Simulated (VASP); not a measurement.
A run of VASP 6.6.1:

The input INCAR:

```
SYSTEM = SnO2
  ALGO = Normal
  EDIFF = 1E-7
  EDIFFG = -0.01
  ENCUT = 600
  GGA = PE
  IBRION = 2
  ISIF = 4
  ISMEAR = 0
  LASPH = .TRUE.
  LCHARG = .FALSE.
  LREAL = .FALSE.
  LWAVE = .FALSE.
  NELM = 60
  NSW = 50
  PREC = Accurate
  SIGMA = 0.02
```

Contents of KPOINTS:

```
k-points
0
G
  6 6 8
  0 0 0
```

Contents of POSCAR:

```
SnO2
1.0
    4.7786543855      0.0000000000      0.0000000000
    0.0000000000      4.7786543855      0.0000000000
    0.0000000000      0.0000000000      3.2053592363
Sn O
2 4
Direct
    0.0000000000      0.0000000000      0.0000000000
    0.5000000000      0.5000000000      0.5000000000
    0.3065442700      0.3065442700      0.0000000000
    0.1934557300      0.8065442700      0.5000000000
    0.6934557300      0.6934557300      0.0000000000
    0.8065442700      0.1934557300      0.5000000000
```

Potentials or basis: VASP PAW PBE potentials, release 64 (Sn_d, O).

Launch:

```console
$ cat potpaw_PBE.64/Sn_d/POTCAR potpaw_PBE.64/O/POTCAR > POTCAR
$ mpirun -np 1 vasp_std > vasp.out
```

Hardware: 1 thread of Intel Xeon 8481C, on a shared host.

Question: How long does it take, and how much memory?

Answer: Wall time 3.5 min on 1 thread of Intel Xeon 8481C, with other jobs on the host, peak memory 0.28 GiB. Counts: scf iterations 36, k points 50, ion steps 4.
